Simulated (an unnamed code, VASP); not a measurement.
## One calculation of B, two programs

File INCAR:

```
SYSTEM = B
PREC = Accurate
ENCUT = 420
EDIFF = 1E-6
ISMEAR = -1
SIGMA = 0.1
LREAL = .False.
LASPH = .True.
NELM = 200
ALGO = Normal
ISIF = 2
LWAVE = .False.
LCHARG = .False.
ISPIN = 2
MAGMOM = 1
LORBIT = 11
GGA = PE
NBANDS = 12
GGA_COMPAT = .False.
```

KPOINTS

```
Automatic mesh
0
Gamma
  1 1 1
  0 0 0
```

Contents of POSCAR:

```
B
1.0
    8.0000000000      0.0000000000      0.0000000000
    0.0000000000      8.3000000000      0.0000000000
    0.0000000000      0.0000000000      8.6000000000
B
1
Direct
    0.0000000000      0.0000000000      0.0000000000
```

Input for the unnamed code:

```yaml
crystal:
  lattice:
    - [8.0, 0.0, 0.0]
    - [0.0, 8.3, 0.0]
    - [0.0, 0.0, 8.6]
  atoms:
    - { symbol: B, position: [0.0, 0.0, 0.0], spin: 1 }
kpoints:
  mp_grid: { grid: [1, 1, 1], shift: [0, 0, 0] }
hamiltonian:
  xc: pbe
  pseudopotentials: { kind: nc }
scf:
  occupations: { method: fermi_dirac, width: 0.1 }
  convergence: { dr2_threshold: 1.0e-12 }
  max_iter: 300
magnetization:
  spin_polarized: true
output:
  forces: true
```

Alike in both runs: task single point; functional PBE; k mesh 1 × 1 × 1; occupations fermi-dirac, width 0.1 eV; collinear spin.

```csv
,VASP,unnamed code
version,VASP 6.6.1,unnamed-code development build
potentials or method,"VASP PAW PBE potentials, release 64 (B)",scalar-relativistic
plane-wave cutoff (eV),420,1116
```

```tsv
	VASP	unnamed code	unnamed code less VASP
net moment per atom (μB)	1.00	1.00	0.000
size of the moment on the site where the two differ most (μB)	0.42	0.99	+0.569
```

Site moments also hang on the region over which each program counts them. The unnamed code's warnings: negative dielectric reading.
